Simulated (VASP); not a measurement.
# Al3Pd2 (P-3m1) in VASP: a series of runs, part 2 of 2

VASP 6.6.1.

### 4 Single point, LDA

Input file INCAR:

```
PREC = Accurate
ENCUT = 500
EDIFF = 1E-6
ISMEAR = -1
SIGMA = 0.15
LREAL = False
LASPH = True
NELM = 120
ALGO = Normal
ISIF = 2
LWAVE = False
LCHARG = True
LELF = True
LVHAR = True
NBANDS = 22
GGA_COMPAT = False
```

Input file KPOINTS:

```
regular mesh
0
Gamma
  8 8 6
```

Input file POSCAR:

```
Al3Pd2
1.0
    4.2121535400      0.0000000000      0.0000000000
   -2.1060767700      3.6478319700      0.0000000000
    0.0000000000      0.0000000000      5.1723844500
Al Pd
3 2
Direct
    0.0000000000      0.0000000000      0.0000000000
    0.3333333300      0.6666666700      0.6449289200
    0.6666666700      0.3333333300      0.3550710800
    0.3333333300      0.6666666700      0.1568725000
    0.6666666700      0.3333333300      0.8431275000
```

Potentials or basis: VASP PAW LDA potentials, release 64 (Al, Pd).

Started as:

```console
> cat potpaw_LDA.64/Al/POTCAR potpaw_LDA.64/Pd/POTCAR > POTCAR
> mpirun -np 1 vasp_std > vasp.out
```

OUTCAR:

```text
PREC = Accurate
   ENCUT = 500
   EDIFF = 1E-6
   ISMEAR = -1
   LREAL = False
   LASPH = True
   NELM = 120
   ISIF = 2

 ion  position               nearest neighbor table
   1  0.000  0.000  0.000-   4 2.56   5 2.56   4 2.56   5 2.56   5 2.56   4 2.56   2 3.05   3 3.05
                             2 3.05   3 3.05   2 3.05   3 3.05
   2  0.333  0.667  0.645-   4 2.52   5 2.64   5 2.64   5 2.64   4 2.65   3 2.86   3 2.86   3 2.86
                             1 3.05   1 3.05   1 3.05
   3  0.667  0.333  0.355-   5 2.52   4 2.64   4 2.64   4 2.64   5 2.65   2 2.86   2 2.86   2 2.86
                             1 3.05   1 3.05   1 3.05
   4  0.333  0.667  0.157-   2 2.52   1 2.56   1 2.56   1 2.56   3 2.64   3 2.64   3 2.64   2 2.65
                             5 2.92   5 2.92   5 2.92
   5  0.667  0.333  0.843-   3 2.52   1 2.56   1 2.56   1 2.56   2 2.64   2 2.64   2 2.64   3 2.65
                             4 2.92   4 2.92   4 2.92

  LATTYP: Found a hexagonal cell.
 ALAT       =     4.2121535400
 C/A-ratio  =     1.2279667398

  Lattice vectors:

 A1 = (   4.2121535400,   0.0000000000,   0.0000000000)
 A2 = (  -2.1060767700,   3.6478319700,   0.0000000000)
 A3 = (   0.0000000000,   0.0000000000,   5.1723844500)

Analysis of symmetry for initial positions (statically):
=====================================================================
 Subroutine PRICEL returns:
 Original cell was already a primitive cell.

 Routine SETGRP: Setting up the symmetry group for a
 hexagonal supercell.

 Subroutine GETGRP returns: Found 12 space group operations
 (whereof 12 operations were pure point group operations)
 out of a pool of 24 trial point group operations.

The static configuration has the point symmetry D_3d.

Analysis of symmetry for dynamics (positions and initial velocities):
=====================================================================
 Subroutine PRICEL returns:
 Original cell was already a primitive cell.

 Routine SETGRP: Setting up the symmetry group for a
 hexagonal supercell.

 Subroutine GETGRP returns: Found 12 space group operations
 (whereof 12 operations were pure point group operations)
 out of a pool of 24 trial point group operations.

The dynamic configuration has the point symmetry D_3d.

 Subroutine INISYM returns: Found 12 space group operations
 (whereof 12 operations are pure point group operations),
 and found     1 'primitive' translations

----------------------------------------------------------------------------------------

                                     Primitive cell

  volume of cell :      79.4749

  direct lattice vectors                    reciprocal lattice vectors
     4.212153540  0.000000000  0.000000000     0.237408250  0.137067717  0.000000000
    -2.106076770  3.647831970  0.000000000     0.000000000  0.274135434  0.000000000
     0.000000000  0.000000000  5.172384450     0.000000000  0.000000000  0.193334430

  length of vectors
     4.212153540  4.212153540  5.172384450     0.274135434  0.274135434  0.193334430

  position of ions in fractional coordinates (direct lattice)
     0.000000000  0.000000000  0.000000000
     0.333333330  0.666666670  0.644928920
     0.666666670  0.333333330  0.355071080
     0.333333330  0.666666670  0.156872500
     0.666666670  0.333333330  0.843127500

  ion indices of the primitive-cell ions
[... 27 lines left out ...]

 Subroutine IBZKPT returns following result:
 ===========================================

 Found     50 irreducible k-points:

 Following reciprocal coordinates:
            Coordinates               Weight
  0.000000  0.000000  0.000000      1.000000
  0.125000 -0.000000  0.000000      6.000000
  0.250000 -0.000000  0.000000      6.000000
  0.375000  0.000000  0.000000      6.000000
  0.500000 -0.000000  0.000000      3.000000
  0.125000  0.125000  0.000000      6.000000
[... 16 lines left out ...]
 -0.125000  0.500000  0.166667     12.000000
  0.250000  0.250000  0.166667     12.000000
 [... further k-points ...]
   k-points           NKPTS =     50   k-points in BZ     NKDIM =     50   number of bands    NBANDS=     22
   number of dos      NEDOS =    301   number of ions     NIONS =      5
   total plane-waves  NPLWV =  40960
   dimension x,y,z NGX =    32 NGY =   32 NGZ =   40
   dimension x,y,z NGXF=    64 NGYF=   64 NGZF=   80
   ions per type =               3   2
   NGX,Y,Z   is equivalent  to a cutoff of  12.63, 12.63, 12.86 a.u.
   NGXF,Y,Z  is equivalent  to a cutoff of  25.26, 25.26, 25.71 a.u.
 SYSTEM =  unknown system
   PREC   = accura    normal or accurate (medium, high low for compatibility)
   ISTART =      0    job   : 0-new  1-cont  2-samecut
   ICHARG =      2    charge: 1-file 2-atom 10-const
   ISPIN  =      1    spin polarized calculation?
   LNONCOLLINEAR =      F non collinear calculations
   LSORBIT =      F    spin-orbit coupling
   LASPH  =      T    aspherical Exc in radial PAW
   ENCUT  =  500.0 eV  36.75 Ry    6.06 a.u.   7.68  7.68  9.43*2*pi/ulx,y,z
   NELM   =    120;   NELMIN=  2; NELMDL= -5     # of ELM steps
   EDIFF  = 0.1E-05   stopping-criterion for ELM
   LREAL  =      F    real-space projection
   EDIFFG = 0.1E-04   stopping-criterion for IOM
   NSW    =      0    number of steps for IOM
   IBRION =     -1    ionic relax: 0-MD 1-quasi-New 2-CG
   NFREE  =      0    steps in history (QN), initial steepest desc. (CG)
   ISIF   =      2    stress and relaxation
   ISYM   =      2    0-nonsym 1-usesym 2-fastsym
   POTIM  = 0.5000    time-step for ionic-motion
   TEBEG  =    0.0;   TEEND  =   0.0 temperature during run
   PSTRESS=    0.0 pullay stress
   NELECT =      29.0000    total number of electrons
   NUPDOWN=      -1.0000    fix difference up-down
   EMIN   =  10.00;   EMAX   =-10.00  energy-range for DOS
   EFERMI =   0.00;   METHOD = LEGACY
   ISMEAR =    -1;   SIGMA  =   0.15  broadening in eV -4-tet -1-fermi 0-gaus
   EFERMI_NEDOS =   21; number of points for ismear=-14 and -15
   IALGO  =     38    algorithm
   IMIX   =      4    mixing-type and parameters
     AMIX     =   0.40;   BMIX     =  1.00
     AMIX_MAG =   1.60;   BMIX_MAG =  1.00
  volume/ion in A,a.u.               =      15.89       107.26
  Fermi-wavevector in a.u.,A,eV,Ry     =   1.169852  2.210700 18.620301  1.368554
  Thomas-Fermi vector in A             =   2.306319
   LORBIT       =      0    0 simple, 1 ext, 2 COOP (PROOUT), +10 PAW based schemes
   GGA     = CA    functional components
   LHFCALC =     F    Hartree Fock is set to
   AEXX    =    0.0000 exact exchange contribution
   IVDW    =     0    specifies the selected vdW correction
   LEPSILON=     F    determine dielectric tensor
   LRPA    =     F    only Hartree local field effects (RPA)
 non-spin polarized calculation
  energy-cutoff  :      500.00
  volume of cell :       79.47
 maximum number of plane-waves:      2046
 NGX is ok and might be reduce to    32

 number of electron      29.0000000 magnetization

 Free energy of the ion-electron system (eV)
  ---------------------------------------------------
  ext. energy  EPLUGINS =         0.00000000
  ---------------------------------------------------
  free energy    TOTEN  =       -29.66800992 eV

  energy without entropy =      -29.57570011  energy(sigma->0) =      -29.62185502

 E-fermi :   8.5751     XC(G=0): -11.3584

 val. band max:        8.4590722775   @ k =   0.3750   0.2500   0.5000
 cond. band min:       8.6002424713   @ k =   0.1250   0.1250   0.1667
 fundamental gap:      0.1411701938
 Fermi energy:         8.5750561630

 k-point     1 :       0.0000    0.0000    0.0000
  band No.  band energies     occupation
      1      -1.4377      2.00000
      2       2.1563      2.00000
      3       3.1000      2.00000
      4       3.1926      2.00000
      5       3.1926      2.00000
      6       3.7878      2.00000
[... 589 lines left out ...]
     21      14.1228      0.00000
     22      16.1390      0.00000

 [... further k-points ...]
[... 5 lines left out ...]
  --------------------------------------------------------------------------------------
  -------------------------------------------------------------------------------------
  Total       -2.0627262     -2.0627262     -2.1040667      0.0000000      0.0000000      0.0000000
  in kB      -41.5836250    -41.5836250    -42.4170308      0.0000000      0.0000000      0.0000000
  external PRESSURE =     -41.8614270 kB  Pullay stress =       0.0000000 kB

 VOLUME and BASIS-vectors are now :
 -----------------------------------------------------------------------------
  energy-cutoff  :      500.00
  volume of cell :       79.47
      direct lattice vectors                 reciprocal lattice vectors
     4.212153540  0.000000000  0.000000000     0.237408250  0.137067717  0.000000000
    -2.106076770  3.647831970  0.000000000     0.000000000  0.274135434  0.000000000
     0.000000000  0.000000000  5.172384450     0.000000000  0.000000000  0.193334430

 POSITION                                       TOTAL-FORCE (eV/Angst)
 -----------------------------------------------------------------------------------
      0.00000      0.00000      0.00000        -0.000000      0.000000      0.000000
     -0.00000      2.43189      3.33582        -0.000000      0.000000      0.056367
      2.10608      1.21594      1.83656        -0.000000      0.000000     -0.056367
     -0.00000      2.43189      0.81140         0.000000      0.000000     -0.061914
      2.10608      1.21594      4.36098        -0.000000      0.000000      0.061914
 -----------------------------------------------------------------------------------
    total drift:                               -0.000000      0.000000      0.000000

  FREE ENERGIE OF THE ION-ELECTRON SYSTEM (eV)
  ---------------------------------------------------
  free  energy   TOTEN  =       -29.6680099203 eV

  energy  without entropy=      -29.5757001139  energy(sigma->0) =      -29.62185502
```

OSZICAR:

```text
N       E                     dE             d eps       ncg     rms          rms(c)
DAV:   1     0.115112764434E+03    0.11511E+03   -0.12094E+04  2216   0.110E+03
DAV:   2    -0.266445848401E+02   -0.14176E+03   -0.13223E+03  2470   0.227E+02
DAV:   3    -0.308137441700E+02   -0.41692E+01   -0.41338E+01  2746   0.387E+01
DAV:   4    -0.308510635525E+02   -0.37319E-01   -0.37313E-01  2488   0.402E+00
DAV:   5    -0.308517722959E+02   -0.70874E-03   -0.70873E-03  2770   0.576E-01    0.114E+01
DAV:   6    -0.300106656853E+02    0.84111E+00   -0.52828E+00  2590   0.202E+01    0.396E+00
DAV:   7    -0.297508717423E+02    0.25979E+00   -0.90445E-01  2526   0.867E+00    0.268E+00
DAV:   8    -0.296704786915E+02    0.80393E-01   -0.11130E-01  2630   0.237E+00    0.502E-01
DAV:   9    -0.296681869998E+02    0.22917E-02   -0.80665E-03  2554   0.650E-01    0.235E-01
DAV:  10    -0.296680385375E+02    0.14846E-03   -0.66398E-04  2712   0.217E-01    0.693E-02
DAV:  11    -0.296680106821E+02    0.27855E-04   -0.13445E-04  2596   0.101E-01    0.158E-02
DAV:  12    -0.296680100279E+02    0.65420E-06   -0.10576E-05  2590   0.227E-02    0.764E-03
DAV:  13    -0.296680099203E+02    0.10766E-06   -0.37336E-07  1448   0.435E-03
   1 F= -.29668010E+02 E0= -.29621855E+02  d E =-.923098E-01
```

stdout:

```text
POSCAR found type information on POSCAR AlPd
 POSCAR found :  2 types and       5 ions
 scaLAPACK will be used
 LDA part: xc-table for (Slater(with rela. corr.)+CA(PZ))
 , standard interpolation
 POSCAR, INCAR and KPOINTS ok, starting setup
 FFT: planning ... GRIDC
 FFT: planning ... GRID_SOFT
 FFT: planning ... GRID
 WAVECAR not read
 entering main loop
```

It took 39 s on 1 thread of Intel Xeon 8481C, shared host; peak memory 0.21 GiB.

Results:

| Item | Value |
| --- | --- |
| Free energy | -29.6680 eV |
| Pressure | -4.2 GPa |
| Largest force | 0.062 eV/Å |
| Band gap on the k mesh | zero (an odd number of electrons rules out a gap without spin polarisation) |

Forces in eV/Å, atoms in the order of the input:
```
Al   0.000  0.000  0.000
Al   0.000  0.000  0.056
Al   0.000  0.000 -0.056
Pd   0.000  0.000 -0.062
Pd   0.000  0.000  0.062
```

Levels at points of the mesh, in eV from the Fermi level:
| k point | band 13 | band 14 | band 15 | band 16 | band 17 | band 18 |
| --- | --- | --- | --- | --- | --- | --- |
| (0.00, 0.00, 0.00) | -2.00 | 1.45 | 1.45 | 3.25 | 3.61 | 3.61 |
| (0.50, 0.00, 0.00) | -1.88 | -1.87 | -1.27 | 1.41 | 2.06 | 2.79 |
| (0.00, 0.00, 0.50) | 2.34 | 2.50 | 2.50 | 3.37 | 3.37 | 3.44 |
| (0.50, 0.00, 0.50) | -2.82 | -1.71 | -0.21 | 1.66 | 2.09 | 3.57 |

Caveat: the cell stands under tension.

### 5 Overview

| k mesh | gap on the mesh (eV) | pressure (GPa) | largest force (eV/Å) |
| --- | --- | --- | --- |
| 6 × 6 × 5 | none | -4.1 | 0.06 |
| 5 × 5 × 4 | none | -4.1 | 0.08 |
| 8 × 8 × 6 | none | -4.2 | 0.06 |

Alike in all rows: task single point; level LDA; potentials or basis VASP PAW LDA potentials, release 64 (Al, Pd); no spin polarisation; cell as given; cutoff (eV) 500; smearing fermi-dirac 0.15 eV.

Caveats: the cell stands under tension.

Total energies depend on the potentials used, so only differences within one code and one set of settings carry meaning.

The gap in the log of VASP goes by the Fermi energy; the results here count the filled bands.